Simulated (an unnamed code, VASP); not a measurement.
Two plane-wave programs on Ca4Au

The input INCAR:

```
SYSTEM = Ca4Au
  PREC = Accurate
  ENCUT = 600
  EDIFF = 1E-7
  ISMEAR = 0
  SIGMA = 0.1
  LREAL = .False.
  LASPH = .True.
  NELM = 100
  ALGO = Fast
  ISIF = 3
  LWAVE = .False.
  LCHARG = .False.
  GGA = PE
  IBRION = 2
  NSW = 90
  EDIFFG = -0.04
```

Contents of KPOINTS:

```
regular mesh
0
Gamma
  4 4 4
  0 0 0
```

Contents of POSCAR:

```
Ca4Au
1.0
    4.8493810800      0.0000000000      0.0000000000
    0.0000000000      4.8493810800      0.0000000000
    0.0000000000      0.0000000000      4.8493810800
Ca Au
4 1
Direct
    0.5000000000      0.0000000000      0.0000000000
    0.0000000000      0.5000000000      0.0000000000
    0.0000000000      0.0000000000      0.5000000000
    0.5000000000      0.5000000000      0.5000000000
    0.0000000000      0.0000000000      0.0000000000
```

Input for the unnamed code:

```yaml
crystal:
  lattice:
    - [4.84938108, 0.0, 0.0]
    - [0.0, 4.84938108, 0.0]
    - [0.0, 0.0, 4.84938108]
  atoms:
    - { symbol: Ca, position: [0.5, 0.0, 0.0] }
    - { symbol: Ca, position: [0.0, 0.5, 0.0] }
    - { symbol: Ca, position: [0.0, 0.0, 0.5] }
    - { symbol: Ca, position: [0.5, 0.5, 0.5] }
    - { symbol: Au, position: [0.0, 0.0, 0.0] }
basis:
  ecutwfc: 420
kpoints:
  mp_grid: { grid: [4, 4, 4] }
hamiltonian:
  xc: pbe
scf:
  occupations: { method: gaussian, width: 0.1 }
  lower_state_search: "off"
output:
  forces: true
  stress: true
  eigenvalues: true
relax:
  adjacent_minimum: "off"
  f_tol: 0.04
  max_steps: 70
  cell: { stress_tol: 0.4 }
```

Change from the starting cell: species swapped into the Co4N type (Pm-3m, No. 221).

Alike in both runs: task relaxation of cell and atoms; functional PBE; k mesh 4 × 4 × 4; occupations gaussian, width 0.1 eV; no spin polarisation.

|  | VASP | unnamed code |
| --- | --- | --- |
| version | VASP 6.6.1 | unnamed code |
| potentials or method | VASP PAW PBE potentials, release 64 (Ca_sv, Au), cutoff 600 eV | scalar-relativistic, plane waves, PAW |
| valence electrons in the cell | 51 | 59 |

The unnamed code gave:

| Quantity | Value |
| --- | --- |
| gap on the k mesh at the Fermi level, each at its own relaxed structure (eV) | none |
| relaxed volume (Å³/atom) | 39.00 |
| relaxed length of the cell vector where the two differ most in proportion (Å) | 5.799 |

Q: Estimate VASP's values.

A: gap on the k mesh at the Fermi level, each at its own relaxed structure (eV): none; relaxed volume (Å³/atom): 39.13; relaxed length of the cell vector where the two differ most in proportion (Å): 5.805.

A gap of «none» marks a metal or a gap that the smearing closes. VASP's potentials hold 51 valence electrons a cell and the unnamed code's 59, so a difference there can come from the potentials and not from the codes.

Spin-orbit coupling is off throughout. Noted on VASP's run: the volume moved by over 15 %.

Time and hardware:

|  | unnamed code | VASP |
| --- | --- | --- |
| wall time | 24 s | not given |
| run on | 1 thread | 1 core |
| processor | Arm Neoverse V2 | Intel Xeon 6975P-C (Granite Rapids) |
| launch command | `dft run input.yaml --threads 1 --pin off --max-ram 2560MiB --backend cpu --events-out ev --progress --plain --runs-dir out` | `mpirun -np 1 vasp_std > vasp.out` |

Each run was timed once on a host shared with other jobs, which can slow it. The unnamed code's time covers its whole relaxation, of 9 steps. The unnamed code was a development build.
